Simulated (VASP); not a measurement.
# AlAu: electric field gradients with r2SCAN

AlAu:

```
Al Au
1.0
     3.22394    0.00000    0.00000
     0.00000    3.22394    0.00000
     0.00000    0.00000    3.22394
Al Au
1 1
Direct
  0.92500 0.92500 0.92500
  0.57500 0.57500 0.57500
```

This cell differs from its parent crystal: shortest bond scaled by 0.7.

```json
{
 "Program": "VASP 6.6.1",
 "Task": "electric field gradients",
 "Functional": "r2SCAN",
 "Potentials or basis": "VASP PAW PBE potentials, release 64 (Al, Au_sv_GW)",
 "Cutoff": "440 eV",
 "k mesh": "9 × 9 × 9",
 "Occupations": "fermi-dirac, width 0.05 eV",
 "Spin": "no spin polarisation",
 "Dipole correction": "no",
 "Second run": "valence_matched",
 "Further INCAR settings": "ALGO = Normal; EDIFF = 1e-08; NBANDS = 18"
}
```

```
Pressure               : 31.6 GPa
Largest force          : 10.049 eV/Å
Band gap on the k mesh : zero (band 11 reaches 12.70 eV, above the bottom of band 12 at 7.82 eV)
```

Forces on the atoms (eV/Å):
```
Al   5.802  5.802  5.802
Au  -5.802 -5.802 -5.802
```

Stress tensor (GPa, compression positive):
```
31.61 32.94 32.94
32.94 31.61 32.94
32.94 32.94 31.61
```

Levels at points of the mesh, in eV from the Fermi level:
```csv
k point,band 8,band 9,band 10,band 11,band 12,band 13,band 14,band 15
"(0.00, 0.00, 0.00)",-6.64,-5.62,-5.62,3.52,3.52,4.32,6.65,7.94
```

Electric field gradients, principal values (V/Å²):
| atom | least | middle | greatest (by size) |
| --- | --- | --- | --- |
| 1 Al | 23.903 | 23.903 | -47.806 |
| 2 Au | -110.035 | -110.035 | 220.070 |

It took 54 s on 1 thread of Intel(R) Xeon(R) 6975P-C (Granite Rapids), with other jobs on the host, peak memory 0.18 GiB.

Caveat: the cell differs from its parent crystal (shortest bond scaled by 0.7); without QUAD_EFG the Cq values of the log hold for a quadrupole moment of 1 mb, not for the nuclei; the PAW data sets were made with another functional, which shifts forces and pressure a little; spin-orbit coupling is left out, which moves the levels of the heavy elements.
